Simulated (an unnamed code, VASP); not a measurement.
# As: VASP beside the unnamed code

The input INCAR:

```
ALGO     = Normal         # electronic algorithm
DIPOL    = 0.5 0.5 0.336
EDIFF    = 1E-6           # SCF threshold, eV
ENCUT    = 400            # plane-wave cutoff, eV
GGA_COMPAT= False        
IDIPOL   = 3            
ISIF     = 2              # what is computed and relaxed
ISMEAR   = 0              # smearing method
LASPH    = True           # aspherical terms in the spheres
LCHARG   = False          # write CHGCAR
LDIPOL   = True         
LREAL    = False          # projectors in reciprocal space
LWAVE    = False          # write WAVECAR
NBANDS   = 38             # bands
NELM     = 120            # most SCF steps
NELMDL   = -8           
PREC     = Accurate       # precision mode
SIGMA    = 0.01           # smearing width, eV
```

Contents of KPOINTS:

```
k-points
0
Gamma
  6 8 1
```

POSCAR

```
As
1.0
    4.8073432907      0.0000000000      0.0000000000
    0.0000000000      3.6338988400      0.0000000000
    0.0000000000      0.0000000000     28.2703730404
As
4
Direct
    0.0760355692      0.0000000000      0.3777315134
    0.4239644308      0.5000000000      0.3777315134
    0.5760355692      0.5000000000      0.2943501734
    0.9239644308      0.0000000000      0.2943501734
```

Input for the unnamed code:

```yaml
crystal:
  lattice:
    - [4.8073432907, 0.0, 0.0]
    - [0.0, 3.63389884, 0.0]
    - [0.0, 0.0, 28.2703730404]
  atoms:
    - { symbol: As, position: [0.0760355692, 0.0, 0.3777315134] }
    - { symbol: As, position: [0.4239644308, 0.5, 0.3777315134] }
    - { symbol: As, position: [0.5760355692, 0.5, 0.2943501734] }
    - { symbol: As, position: [0.9239644308, 0.0, 0.2943501734] }
  periodic: [true, true, false]
kpoints:
  mp_grid: { grid: [6, 8, 1] }
  band_path:
    path: [[0.0, 0.0, 0.0], [0.5, 0.0, 0.0], [0.5, 0.5, 0.0], [0.0, 0.5, 0.0]]
    npoints: 1
hamiltonian:
  xc: lda
scf:
  occupations: { method: fixed }
  n_extra_bands: 5
output:
  forces: true
  stress: true
  eigenvalues: true
  write_density: true
  write_potential: true
  elf: true
  volumetric_format: npy
```

Alike in both runs: task single point; functional LDA; k mesh 6 × 8 × 1; no spin polarisation.

|  | VASP | unnamed code |
| --- | --- | --- |
| version | VASP 6.6.1 | unnamed code |
| potentials or method | VASP PAW LDA potentials, release 64 (As_d) | plane waves, PAW |
| plane-wave cutoff (eV) | 400 | 420 |
| occupations | gaussian, width 0.01 eV | fixed |
| valence electrons in the cell | 60 | 60 |

```csv
,VASP,unnamed code,unnamed code less VASP
gap on the k mesh at the Fermi level (eV),0.85,0.86,+0.009
rms of the force components (eV/Å),0.067,0.072,+0.0052
```

LDA's correlation is that of Perdew and Zunger in VASP and of Perdew and Wang (1992) in the unnamed code. Atom by atom the forces differ by 0.021 eV/Å (rms over components). The unnamed code's warnings: xc potential rough in thin density.

Time and hardware:

- unnamed code: 9.5 s of wall time on 2 threads of an AMD EPYC 7R13 (Zen 3), started by `dft run input.yaml --threads 2 --pin off --max-ram 20275MiB --backend cpu --events-out ev --progress --plain --runs-dir out`.

Each time is that of a single run on a host shared with other jobs, which can slow it. A run may also have computed things that aren't shown. The unnamed code was a development build.
